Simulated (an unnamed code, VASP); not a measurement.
# SnO: VASP beside the unnamed code

POSCAR

```
SnO
1.0
    2.6923937338     -2.6923902845     -0.0168274393
    2.6923937338      2.6923902845      0.0168274393
    0.0000000000      0.0617584386      9.8813501683
Sn O
4 4
Direct
    0.7500922691      0.2499077309      0.8660960299
    0.2499077309      0.7500922691      0.1339039701
    0.7499077309      0.2500922691      0.3660960299
    0.2500922691      0.7499077309      0.6339039701
    0.2498991820      0.2501008180      0.2500000000
    0.7501008180      0.7498991820      0.7500000000
    0.2501008180      0.2498991820      0.7500000000
    0.7498991820      0.7501008180      0.2500000000
```

INCAR.step1

```
SYSTEM = SnO
PREC = Accurate
ENCUT = 520
ISMEAR = 0
SIGMA = 0.03
LREAL = .FALSE.
LASPH = .TRUE.
NELM = 60
NBANDS = 50
GGA = PE
ALGO = Normal
EDIFF = 1E-4
LWAVE = .TRUE.
LCHARG = .FALSE.
KPAR = 4
```

INCAR.step2

```
SYSTEM = SnO
PREC = Accurate
ENCUT = 520
EDIFF = 1E-6
ISMEAR = 0
SIGMA = 0.03
LREAL = .FALSE.
LASPH = .TRUE.
NELM = 60
ALGO = Normal
ISIF = 2
LWAVE = .FALSE.
LCHARG = .TRUE.
METAGGA = R2SCAN
LMIXTAU = .TRUE.
LVHAR = .TRUE.
NBANDS = 50
ISTART = 1
KPAR = 4
```

File KPOINTS:

```
regular mesh
0
G
  10 10 4
  0 0 0
```

Input for the unnamed code:

```yaml
crystal:
  lattice:
    - [2.6923937338, -2.6923902845, -0.0168274393]
    - [2.6923937338, 2.6923902845, 0.0168274393]
    - [0.0, 0.0617584386, 9.8813501683]
  atoms:
    - { symbol: Sn, position: [0.7500922691, 0.2499077309, 0.8660960299] }
    - { symbol: Sn, position: [0.2499077309, 0.7500922691, 0.1339039701] }
    - { symbol: Sn, position: [0.7499077309, 0.2500922691, 0.3660960299] }
    - { symbol: Sn, position: [0.2500922691, 0.7499077309, 0.6339039701] }
    - { symbol: O, position: [0.249899182, 0.250100818, 0.25] }
    - { symbol: O, position: [0.750100818, 0.749899182, 0.75] }
    - { symbol: O, position: [0.250100818, 0.249899182, 0.75] }
    - { symbol: O, position: [0.749899182, 0.750100818, 0.25] }
basis:
  ecutwfc: 500
kpoints:
  mp_grid: { grid: [10, 10, 4] }
hamiltonian:
  xc: r2scan
scf:
  occupations: { method: gaussian, width: 0.03 }
output:
  forces: true
  stress: true
  eigenvalues: true
```

Change from the starting cell: strain +0.0125 x Voigt [0, 0, 0, 1, 0, 0], atoms carried along.

Alike in both runs: task single point; functional r2SCAN; k mesh 10 × 10 × 4; occupations gaussian, width 0.03 eV; no spin polarisation.

```csv
,VASP,unnamed code
version,VASP 6.6.1,unnamed code
potentials or method,"VASP PAW PBE potentials, release 64 (Sn_d, O)","scalar-relativistic, plane waves, PAW"
plane-wave cutoff (eV),520,500
valence electrons in the cell,80,80
```

The unnamed code gave:

* gap on the k mesh at the Fermi level (eV): 0.37
* least direct gap on the mesh (eV): 1.99
* pressure (GPa): 0.0
* traceless stress, the component that is largest in VASP (GPa): -0.65
* rms of the force components (eV/Å): 0.033

Question: Which values does VASP return?

Answer: gap on the k mesh at the Fermi level (eV): 0.38; least direct gap on the mesh (eV): 1.97; pressure (GPa): 0.6; traceless stress, the component that is largest in VASP (GPa): -0.67; rms of the force components (eV/Å): 0.071.

VASP's potentials were made for PBE, not for r2SCAN. Atom by atom the forces differ by 0.059 eV/Å (rms over components).

Cost of the runs:

|  | VASP | unnamed code |
| --- | --- | --- |
| wall time | not given | 34 s |
| run on | 4 cores (one MPI rank each) | 2 threads |
| processor | virtual AMD Turin | virtual AMD Turin (Zen 5) |
| launch command | `mpirun -np 4 vasp_std > vasp.out` | `dft run input.yaml --threads 2 --pin off --max-ram 5120MiB --backend cpu --events-out ev --progress --plain --runs-dir out` |

Each time is that of a single run on a host shared with other jobs, which can slow it. A run may also have computed things that aren't shown. The unnamed code was a development build. These times show the scale of the cost.
